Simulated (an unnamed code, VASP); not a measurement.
Lu4ZrO in VASP and in the unnamed code

INCAR

```
SYSTEM = Lu4ZrO
  ALGO = Normal
  EDIFF = 1E-6
  EDIFFG = -0.04
  ENCUT = 600
  GGA = PE
  IBRION = 2
  ISIF = 3
  ISMEAR = 0
  LASPH = .True.
  LCHARG = .False.
  LREAL = .False.
  LWAVE = .False.
  NELM = 80
  NSW = 90
  PREC = Accurate
  SIGMA = 0.1
```

KPOINTS

```
k-points
0
Gamma
  4 4 4
  0 0 0
```

The input POSCAR:

```
Lu4ZrO
1.0
    2.8190465700     -4.7458062600      0.0000000000
    2.8190465700      4.7458062600      0.0000000000
    0.0000000000      0.0000000000      4.4580706400
Lu Zr O
4 1 1
Direct
    0.1663979200      0.8336020800      0.0000000000
    0.8336020800      0.1663979200      0.0000000000
    0.0000000000      0.5000000000      0.5000000000
    0.5000000000      0.0000000000      0.5000000000
    0.5000000000      0.5000000000      0.0000000000
    0.0000000000      0.0000000000      0.5000000000
```

Input for the unnamed code:

```yaml
crystal:
  lattice:
    - [2.81904657, -4.74580626, 0.0]
    - [2.81904657, 4.74580626, 0.0]
    - [0.0, 0.0, 4.45807064]
  atoms:
    - { symbol: Lu, position: [0.16639792, 0.83360208, 0.0] }
    - { symbol: Lu, position: [0.83360208, 0.16639792, 0.0] }
    - { symbol: Lu, position: [0.0, 0.5, 0.5] }
    - { symbol: Lu, position: [0.5, 0.0, 0.5] }
    - { symbol: Zr, position: [0.5, 0.5, 0.0] }
    - { symbol: O, position: [0.0, 0.0, 0.5] }
basis:
  ecutwfc: 420
kpoints:
  mp_grid: { grid: [4, 4, 4] }
hamiltonian:
  xc: pbe
scf:
  occupations: { method: gaussian, width: 0.1 }
  lower_state_search: "off"
output:
  forces: true
  stress: true
  eigenvalues: true
relax:
  adjacent_minimum: "off"
  f_tol: 0.04
  max_steps: 70
  cell: { stress_tol: 0.4 }
```

Change from the starting cell: species swapped into the LaAlCu4 type (Cmmm, No. 65).

Alike in both runs: task relaxation of cell and atoms; functional PBE; k mesh 4 × 4 × 4; occupations gaussian, width 0.1 eV; no spin polarisation.

|  | VASP | unnamed code |
| --- | --- | --- |
| version | VASP 6.6.1 | unnamed code |
| potentials or method | VASP PAW PBE potentials, release 64 (Lu, Zr_sv, O) | scalar-relativistic, plane waves, PAW |
| plane-wave cutoff (eV) | 600 | 420 |
| valence electrons in the cell | 118 | 118 |

The unnamed code gave:

```
gap on the k mesh at the Fermi level, each at its own relaxed structure (eV)  : none
relaxed volume (Å³/atom)                                                      : 23.59
relaxed length of the cell vector where the two differ most in proportion (Å) : 5.653
```

Problem. What did VASP give for the same quantities?

Solution. gap on the k mesh at the Fermi level, each at its own relaxed structure (eV): none; relaxed volume (Å³/atom): 23.61; relaxed length of the cell vector where the two differ most in proportion (Å): 5.630.

A gap of «none» marks a metal or a gap that the smearing closes.

Spin-orbit coupling is off throughout. Noted on VASP's run: the volume moved by over 15 %.

How long it took:

|  | VASP | unnamed code |
| --- | --- | --- |
| wall time | not given | 293 s |
| run on | 1 core | 1 thread |
| processor | AMD EPYC 9R45 (Zen 5) | Arm Neoverse V1 |
| launch command | `mpirun -np 1 vasp_std > vasp.out` | `dft run input.yaml --threads 1 --pin off --max-ram 2560MiB --backend cpu --events-out ev --progress --plain --runs-dir out` |

Each run was timed once on a shared host, so it is rough. The unnamed code's time covers its whole relaxation, of 12 steps. The unnamed code was a development build. These times show the scale of the cost.
